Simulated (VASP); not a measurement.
A run of VASP 6.6.1 is set up as follows.

INCAR

```
SYSTEM = EuSb
  PREC = Accurate
  ENCUT = 520
  EDIFF = 1E-6
  ISMEAR = 0
  SIGMA = 0.05
  LREAL = .FALSE.
  LASPH = .TRUE.
  NELM = 150
  ALGO = Normal
  ISIF = 2
  LWAVE = .FALSE.
  LCHARG = .FALSE.
  ISPIN = 2
  MAGMOM = 7.49 -7.49 0 0
  LORBIT = 11
  LMAXMIX = 6
  GGA = PS
  NBANDS = 34
```

File KPOINTS:

```
Automatic mesh
0
G
  10 10 5
  0 0 0
```

POSCAR

```
EuSb
1.0
    3.9336725339      0.0000000000      0.0000000000
    0.0000000000      3.9336725339      0.0000000000
    0.0000000000      0.0000000000      7.8673450679
Eu Sb
2 2
Direct
    0.0000000000      0.0000000000      0.0000000000
    0.0000000000      0.0000000000      0.5000000000
    0.5000000000      0.5000000000      0.2500000000
    0.5000000000      0.5000000000      0.7500000000
```

Potentials or basis: VASP PAW PBE potentials, release 64 (Eu, Sb).

Command:

```bash
$ cat potpaw_PBE.64/Eu/POTCAR potpaw_PBE.64/Sb/POTCAR > POTCAR
$ mpirun -np 1 vasp_std > vasp.out
```

Question: What does it give for the band gap on the k mesh?

Answer: Zero (filled and empty bands overlap).

Question: Predict the pressure.

Answer: -2.8 GPa.

Question: Estimate the net moment.

Answer: 0.00 μB per cell.

Caveat: the antiferromagnetic order is the one typed at the start, and another may lie lower; the PAW data sets were made with another functional, which shifts forces and pressure a little; spin-orbit coupling is left out, which moves the levels of the heavy elements; semilocal functionals describe open f shells poorly, which spoils levels, moments and volumes. The state reached can hang on the start; a lower one may exist.

The PBEsol single point behind this (4 atoms in its input) took 18 min on one MPI rank of virtual AMD Turin. The host was shared with other jobs.
